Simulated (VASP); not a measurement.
Wanted: the native input for a VASP 6.6.1 run.

```yaml
Task: single point
Functional: PBE
Potentials_or_basis: VASP PAW PBE potentials, release 64 (Sr_sv)
Cutoff: 400 eV
k_mesh: 6 × 6 × 6
Occupations: gaussian, width 0.1 eV
Spin: no spin polarisation
Dipole_correction: no
Further_INCAR_settings: ALGO = Normal; EDIFF = 1e-06; NBANDS = 11
```

The structure of Sr lies in POSCAR:

```
Sr
1.0
    2.7523095955     -2.7599020889      0.0000000000
    2.7523095955      2.7599020889      0.0000000000
    0.0000000000      0.0000000000      3.9001791552
Sr
1
Direct
    0.5000000000      0.5000000000      0.5000000000
```

These files were run (other wordings do the same):

INCAR

```
PREC = Accurate
ENCUT = 400
EDIFF = 1E-6
ISMEAR = 0
SIGMA = 0.1
LREAL = F
LASPH = T
NELM = 120
ALGO = Normal
ISIF = 2
LWAVE = F
LCHARG = T
GGA = PE
LELF = T
LVHAR = T
NBANDS = 11
GGA_COMPAT = F
```

KPOINTS

```
Automatic mesh
0
Gamma
  6 6 6
```

Potentials or basis: VASP PAW PBE potentials, release 64 (Sr_sv).

Run with:

```bash
$ cat potpaw_PBE.64/Sr_sv/POTCAR > POTCAR
$ mpirun -np 1 vasp_std > vasp.out
```

Results of the run:

```
Pressure               : -0.3 GPa
Band gap on the k mesh : zero (band 5 reaches 1.76 eV, above the bottom of band 6 at 0.96 eV)
```

Wall time 42 s on 1 thread of AMD EPYC 7R13, with other jobs on the host, peak memory 0.13 GiB.
